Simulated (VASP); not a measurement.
# SmO2 (P-3m1) in VASP: single point with PBE

Aim: the single point of SmO2 with PBE.

All numbers are computed with VASP 6.6.1; they aren't measurements. Logs are shortened: lines on timing, memory, paths and dates and some standing lists are left out, and cuts for length are marked.

**1. The cell of the first run**

It takes space group P-3m1 (No. 164, trigonal). The conventional cell has a = 3.684 Å, b = 3.684 Å, c = 4.246 Å, α = 90.00°, β = 90.00°, γ = 120.00°. Within 3.1 Å of Sm (site symmetry -3m) lie 6 O at 2.34 Å. O (site symmetry 3m) has 3 Sm at 2.34 Å and 6 O at 2.88 to 3.14 Å within 3.2 Å.

**2. Single point, PBE**

The input, POSCAR:

```
SmO2
1.0
    3.6836883264      0.0000000000      0.0000000000
   -1.8418441632      3.1901676703      0.0000000000
    0.0000000000      0.0000000000      4.2463979322
Sm O
1 2
Direct
    0.0000000000      0.0000000000      0.0000000000
    0.6666666667      0.3333333333      0.2285830484
    0.3333333333      0.6666666667      0.7714169516
```

The input, INCAR.step1:

```
ALGO = Normal
EDIFF = 1E-6
ENCUT = 520
GGA = PE
GGA_COMPAT = F
ISIF = 2
ISMEAR = 0
LASPH = T
LCHARG = T
LMAXMIX = 6
LORBIT = 11
LREAL = F
LWAVE = F
NBANDS = 18
NEDOS = 2001
NELM = 200
PREC = Accurate
SIGMA = 0.1
```

The input, KPOINTS.step1:

```
k-points
0
Gamma
  12 12 12
```

The input, INCAR.step2:

```
ALGO = Normal
EDIFF = 1E-6
ENCUT = 520
GGA = PE
GGA_COMPAT = F
ICHARG = 11
ISIF = 2
ISMEAR = -5
LASPH = T
LCHARG = F
LMAXMIX = 6
LORBIT = 11
LREAL = F
LWAVE = F
NEDOS = 1001
NELM = 200
PREC = Accurate
SIGMA = 0.1
```

The input, KPOINTS.step2:

```
k-points
0
Gamma
  18 18 18
```

Potentials or basis: VASP PAW PBE potentials, release 64 (Sm_3, O), 4f in core.

Launch:

```bash
> cat potpaw_PBE.64/Sm_3/POTCAR potpaw_PBE.64/O/POTCAR > POTCAR
> cp INCAR.step1 INCAR
> cp KPOINTS.step1 KPOINTS
> mpirun -np 1 vasp_std > vasp.out
> cp INCAR.step2 INCAR
> cp KPOINTS.step2 KPOINTS
> mpirun -np 1 vasp_std > vasp.out
```

OUTCAR:

```text
EDIFF = 1E-6
   ENCUT = 520
   GGA = PE
   ICHARG = 11
   ISIF = 2
   ISMEAR = -5
   LASPH = T
   LORBIT = 11
   LREAL = F
   NELM = 200
   PREC = Accurate

 ion  position               nearest neighbor table
   1  0.000  0.000  0.000-   2 2.34   3 2.34   2 2.34   3 2.34   2 2.34   3 2.34
   2  0.667  0.333  0.229-   1 2.34   1 2.34   1 2.34
   3  0.333  0.667  0.771-   1 2.34   1 2.34   1 2.34

  LATTYP: Found a hexagonal cell.
 ALAT       =     3.6836883264
 C/A-ratio  =     1.1527571162

  Lattice vectors:

 A1 = (   3.6836883264,   0.0000000000,   0.0000000000)
 A2 = (  -1.8418441632,   3.1901676703,   0.0000000000)
 A3 = (   0.0000000000,   0.0000000000,   4.2463979322)

Analysis of symmetry for initial positions (statically):
=====================================================================
 Subroutine PRICEL returns:
 Original cell was already a primitive cell.

 Routine SETGRP: Setting up the symmetry group for a
 hexagonal supercell.

 Subroutine GETGRP returns: Found 12 space group operations
 (whereof 12 operations were pure point group operations)
 out of a pool of 24 trial point group operations.

The static configuration has the point symmetry D_3d.

Analysis of symmetry for dynamics (positions and initial velocities):
=====================================================================
 Subroutine PRICEL returns:
 Original cell was already a primitive cell.

 Routine SETGRP: Setting up the symmetry group for a
 hexagonal supercell.

 Subroutine GETGRP returns: Found 12 space group operations
 (whereof 12 operations were pure point group operations)
 out of a pool of 24 trial point group operations.

The dynamic configuration has the point symmetry D_3d.

 Subroutine INISYM returns: Found 12 space group operations
 (whereof 12 operations are pure point group operations),
 and found     1 'primitive' translations

----------------------------------------------------------------------------------------

                                     Primitive cell

  volume of cell :      49.9019

  direct lattice vectors                    reciprocal lattice vectors
     3.683688326  0.000000000  0.000000000     0.271467049  0.156731574  0.000000000
    -1.841844163  3.190167670  0.000000000     0.000000000  0.313463148  0.000000000
     0.000000000  0.000000000  4.246397932     0.000000000  0.000000000  0.235493709

  length of vectors
     3.683688326  3.683688326  4.246397932     0.313463148  0.313463148  0.235493709

  position of ions in fractional coordinates (direct lattice)
     0.000000000  0.000000000  0.000000000
     0.666666667  0.333333333  0.228583048
     0.333333333  0.666666667  0.771416952

  ion indices of the primitive-cell ions
   primitive index   ion index
                 1           1
                 2           2
                 3           3

----------------------------------------------------------------------------------------

 KPOINTS: k-points

Automatic generation of k-mesh.
 Grid dimensions read from file:
 generate k-points for:   18   18   18

 Generating k-lattice:

  Cartesian coordinates                     Fractional coordinates (reciprocal lattice)
     0.015081503  0.008707310  0.000000000     0.055555556  0.000000000  0.000000000
     0.000000000  0.017414619  0.000000000     0.000000000  0.055555556  0.000000000
     0.000000000  0.000000000  0.013082984     0.000000000  0.000000000  0.055555556

  Length of vectors
     0.017414619  0.017414619  0.013082984

  Shift w.r.t. Gamma in fractional coordinates (k-lattice)
     0.000000000  0.000000000  0.000000000

 TETIRR: Found   8603 inequivalent tetrahedra from    34992

 Subroutine IBZKPT returns following result:
 ===========================================

 Found    586 irreducible k-points:

 Following reciprocal coordinates:
            Coordinates               Weight
  0.000000  0.000000  0.000000      1.000000
  0.055556  0.000000  0.000000      6.000000
  0.111111  0.000000  0.000000      6.000000
  0.166667  0.000000  0.000000      6.000000
  0.222222  0.000000  0.000000      6.000000
  0.277778  0.000000  0.000000      6.000000
[... 16 lines left out ...]
  0.333333  0.111111  0.000000     12.000000
  0.388889  0.111111  0.000000     12.000000
 [... further k-points ...]
   k-points           NKPTS =    586   k-points in BZ     NKDIM =    586   number of bands    NBANDS=     15
   number of dos      NEDOS =   1001   number of ions     NIONS =      3
   total plane-waves  NPLWV =  25088
   dimension x,y,z NGX =    28 NGY =   28 NGZ =   32
   dimension x,y,z NGXF=    56 NGYF=   56 NGZF=   64
   ions per type =               1   2
   NGX,Y,Z   is equivalent  to a cutoff of  12.64, 12.64, 12.53 a.u.
   NGXF,Y,Z  is equivalent  to a cutoff of  25.27, 25.27, 25.06 a.u.
 SYSTEM =  unknown system
   PREC   = accura    normal or accurate (medium, high low for compatibility)
   ISTART =      0    job   : 0-new  1-cont  2-samecut
   ICHARG =     11    charge: 1-file 2-atom 10-const
   ISPIN  =      1    spin polarized calculation?
   LNONCOLLINEAR =      F non collinear calculations
   LSORBIT =      F    spin-orbit coupling
   LASPH  =      T    aspherical Exc in radial PAW
   ENCUT  =  520.0 eV  38.22 Ry    6.18 a.u.   6.85  6.85  7.90*2*pi/ulx,y,z
   NELM   =    200;   NELMIN=  2; NELMDL=  0     # of ELM steps
   EDIFF  = 0.1E-05   stopping-criterion for ELM
   LREAL  =      F    real-space projection
   EDIFFG = 0.1E-04   stopping-criterion for IOM
   NSW    =      0    number of steps for IOM
   IBRION =     -1    ionic relax: 0-MD 1-quasi-New 2-CG
   NFREE  =      0    steps in history (QN), initial steepest desc. (CG)
   ISIF   =      2    stress and relaxation
   ISYM   =      2    0-nonsym 1-usesym 2-fastsym
   POTIM  = 0.5000    time-step for ionic-motion
   TEBEG  =    0.0;   TEEND  =   0.0 temperature during run
   PSTRESS=    0.0 pullay stress
   NELECT =      23.0000    total number of electrons
   NUPDOWN=      -1.0000    fix difference up-down
   EMIN   =  10.00;   EMAX   =-10.00  energy-range for DOS
   EFERMI =   0.00;   METHOD = LEGACY
   ISMEAR =    -5;   SIGMA  =   0.10  broadening in eV -4-tet -1-fermi 0-gaus
   EFERMI_NEDOS =   21; number of points for ismear=-14 and -15
   IALGO  =     38    algorithm
   IMIX   =      4    mixing-type and parameters
     AMIX     =   0.40;   BMIX     =  1.00
     AMIX_MAG =   1.60;   BMIX_MAG =  1.00
  volume/ion in A,a.u.               =      16.63       112.25
  Fermi-wavevector in a.u.,A,eV,Ry     =   1.264576  2.389703 21.757805  1.599154
  Thomas-Fermi vector in A             =   2.397874
   LORBIT       =     11    0 simple, 1 ext, 2 COOP (PROOUT), +10 PAW based schemes
   GGA     = PE    functional components
   LHFCALC =     F    Hartree Fock is set to
   AEXX    =    0.0000 exact exchange contribution
   IVDW    =     0    specifies the selected vdW correction
   LEPSILON=     F    determine dielectric tensor
   LRPA    =     F    only Hartree local field effects (RPA)
 non-spin polarized calculation
 Fermi weights with tetrahedron method with Bloechl corrections
  energy-cutoff  :      520.00
  volume of cell :       49.90
 maximum number of plane-waves:      1362

 number of electron      23.0000006 magnetization

 Free energy of the ion-electron system (eV)
  ---------------------------------------------------
  ext. energy  EPLUGINS =         0.00000000
  ---------------------------------------------------
  free energy    TOTEN  =       -21.41370618 eV

  energy without entropy =      -21.41370618  energy(sigma->0) =      -21.41370618

 E-fermi :   0.0731     XC(G=0):  -9.7426

 val. band max:        0.1021900554   @ k =   0.0000   0.0000   0.0556
 cond. band min:       0.0484800214   @ k =   0.0000   0.0000   0.1667
 fundamental gap:     -0.0537100340
 Fermi energy:         0.0730707034

 k-point     1 :       0.0000    0.0000    0.0000
  band No.  band energies     occupation
      1     -38.0231      2.00000
      2     -18.2122      2.00000
      3     -17.1688      2.00000
      4     -17.1687      2.00000
      5     -15.8987      2.00000
      6     -14.1694      2.00000
      7      -2.5109      2.00000
      8      -2.5109      2.00000
      9      -2.4404      2.00000
     10       0.1095      0.89908
     11       0.1095     -0.04745
     12       0.2973      0.00000
     13       5.0697      0.00000
     14       6.6842      0.00000
     15       6.6843      0.00000

 k-point     2 :       0.0556    0.0000    0.0000
  band No.  band energies     occupation
      1     -38.0208      2.00000
      2     -18.1985      2.00000
      3     -17.3062      2.00000
      4     -17.1752      2.00000
      5     -15.7549      2.00000
      6     -14.2028      2.00000
      7      -2.4774      2.00000
      8      -2.4615      2.00000
      9      -2.4028      2.00000
     10       0.0229      2.02190
     11       0.0889      0.53939
     12       0.2839      0.00000
     13       5.1309      0.00000
     14       6.6312      0.00000
     15       6.7251      0.00000
[... 365 lines left out ...]
      3     -17.7354      2.00000
      4     -17.4773      2.00000
      5     -15.1595      2.00000
      6     -13.8333      2.00000
      7      -1.9914      2.00000
      8      -1.5281      2.00000
      9      -1.0065      2.00000
     10      -0.7374      2.00000
     11      -0.5402      2.00000
     12      -0.1800      2.00000
     13       5.0467      0.00000
     14       6.2049      0.00000
     15       7.6052      0.00000

 k-point    24 :       0.3889    0.1111    0.0000
  band No.  band energies     occupation
      1     -37.9481      2.00000
      2     -19.0072      2.00000
      3     -17.6742      2.00000
      4     -17.5128      2.00000
      5     -15.2522      2.00000
      6     -13.7101      2.00000
      7      -2.1121      2.00000
      8      -1.4055      2.00000
      9      -0.8701      2.00000
     10      -0.6640      2.00000
     11      -0.5652      2.00000
     12      -0.1975      2.00000
     13       4.9342      0.00000
     14       6.1880      0.00000
     15       7.6731      0.00000

 [... further k-points ...]

------------------------ aborting loop because EDIFF is reached ----------------------------------------

  FORCE on cell =-STRESS in cart. coord.  units (eV):
  Direction    XX          YY          ZZ          XY          YZ          ZX
  --------------------------------------------------------------------------------------
  -------------------------------------------------------------------------------------
  Total        0.3722441      0.3722441      0.1957497      0.0000000      0.0000000     -0.0000000
  in kB       11.9514702     11.9514702      6.2848460      0.0000000      0.0000000     -0.0000000
  external PRESSURE =      10.0625955 kB  Pullay stress =       0.0000000 kB

 VOLUME and BASIS-vectors are now :
 -----------------------------------------------------------------------------
  energy-cutoff  :      520.00
  volume of cell :       49.90
      direct lattice vectors                 reciprocal lattice vectors
     3.683688326  0.000000000  0.000000000     0.271467049  0.156731574  0.000000000
    -1.841844163  3.190167670  0.000000000     0.000000000  0.313463148  0.000000000
     0.000000000  0.000000000  4.246397932     0.000000000  0.000000000  0.235493709

 POSITION                                       TOTAL-FORCE (eV/Angst)
 -----------------------------------------------------------------------------------
      0.00000      0.00000      0.00000         0.000000      0.000000      0.000000
      1.84184      1.06339      0.97065        -0.000000     -0.000000      0.100006
     -0.00000      2.12678      3.27574         0.000000      0.000000     -0.100006
 -----------------------------------------------------------------------------------
    total drift:                               -0.000000      0.000000     -0.000000

  FREE ENERGIE OF THE ION-ELECTRON SYSTEM (eV)
  ---------------------------------------------------
  free  energy   TOTEN  =       -21.4137061809 eV

  energy  without entropy=      -21.4137061809  energy(sigma->0) =      -21.41370618

 total charge

# of ion       s       p       d       tot
------------------------------------------
    1        2.137   6.006   0.887   9.030
    2        1.581   3.339   0.000   4.921
    3        1.581   3.339   0.000   4.921
--------------------------------------------------
tot          5.300  12.685   0.887  18.871
```

Wall time 2.7 min (1 thread of AMD EPYC 9R45 (Zen 5), shared host); peak memory 0.49 GiB.

Results:

```
Valence electrons inside the program's atomic spheres : Sm 9.03; O 4.92
```

Caveat: spin-orbit coupling is left out, which moves the levels of the heavy elements; the 4f electrons are frozen in the core, so they carry no moment and show no levels; an odd number of electrons without spin polarisation forces a metal; a magnetic or distorted state may lie lower; the run has no spin polarisation. Spin polarisation is off, so any magnetic state and its effect on volume and gap are missing.
